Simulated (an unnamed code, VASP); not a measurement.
**Two plane-wave programs on Ta3N**

Contents of INCAR:

```
SYSTEM = Ta3N
ALGO = Normal
EDIFF = 1E-6
ENCUT = 520
GGA = PS
ISIF = 2
ISMEAR = 0
LASPH = .True.
LCHARG = .False.
LREAL = .False.
LWAVE = .False.
NBANDS = 27
NELM = 60
PREC = Accurate
SIGMA = 0.1
```

The input KPOINTS:

```
k-points
0
Gamma
  15 15 6
  0 0 0
```

Contents of POSCAR:

```
Ta3N
1.0
    3.0631526726      0.1147696779      0.1184993134
   -1.4321828797      2.4806014741     -0.0000074802
    0.2940432740      0.1697445307      7.0268667857
Ta N
3 1
Direct
    0.0000000000      0.0000000000      0.5000000000
    0.2741784214      0.6370892157      0.1547300604
    0.7258215786      0.3629107843      0.8452699396
    0.0000000000      0.0000000000      0.0000000000
```

Input for the unnamed code:

```yaml
crystal:
  lattice:
    - [3.0631526726, 0.1147696779, 0.1184993134]
    - [-1.4321828797, 2.4806014741, -7.4802e-06]
    - [0.294043274, 0.1697445307, 7.0268667857]
  atoms:
    - { symbol: Ta, position: [0.0, 0.0, 0.5] }
    - { symbol: Ta, position: [0.2741784214, 0.6370892157, 0.1547300604] }
    - { symbol: Ta, position: [0.7258215786, 0.3629107843, 0.8452699396] }
    - { symbol: "N", position: [0.0, 0.0, 0.0] }
basis:
  ecutwfc: 420
kpoints:
  mp_grid: { grid: [15, 15, 6] }
hamiltonian:
  xc: pbesol
scf:
  occupations: { method: gaussian, width: 0.1 }
output:
  forces: true
  stress: true
  eigenvalues: true
```

Alike in both runs: task single point; functional PBEsol; k mesh 15 × 15 × 6; occupations gaussian, width 0.1 eV; no spin polarisation.

```csv
,VASP,unnamed code
version,VASP 6.6.1,unnamed code
potentials or method,"VASP PAW PBE potentials, release 64 (Ta_pv, N)","scalar-relativistic, plane waves, PAW"
plane-wave cutoff (eV),520,420
valence electrons in the cell,38,44
```

The unnamed code gave:

```
gap on the k mesh at the Fermi level (eV)                     : none
pressure (GPa)                                                : 34.4
traceless stress, the component that is largest in VASP (GPa) : -16.27
rms of the force components (eV/Å)                            : 1.981
```

**Question.** Which values does VASP return?

**Answer.** gap on the k mesh at the Fermi level (eV): none; pressure (GPa): 35.4; traceless stress, the component that is largest in VASP (GPa): -16.37; rms of the force components (eV/Å): 2.034.

VASP's potentials were made for PBE, not for PBEsol. Atom by atom the forces differ by 0.054 eV/Å (rms over components). A gap of «none» marks a metal or a gap that the smearing closes. Both programs put the cell under a high pressure, so it lies far from rest at this level. The functional is the same, so the differences come from potentials, cutoffs and numerics. VASP's potentials hold 38 valence electrons a cell and the unnamed code's 44, so a difference there can come from the potentials and not from the codes. The unnamed code's warnings: near symmetry operations not taken.

Spin-orbit coupling is off throughout.

Run times:

- unnamed code: 23 s of wall time on 1 thread (processor not recorded), started by `dft run input.yaml --threads 1 --pin off --max-ram 1331MiB --backend cpu --events-out ev --progress --plain --runs-dir out`.

Each run was timed once on a host shared with other jobs, which can slow it. A run may also have computed things that aren't shown. The unnamed code was a development build. These times show the scale of the cost.
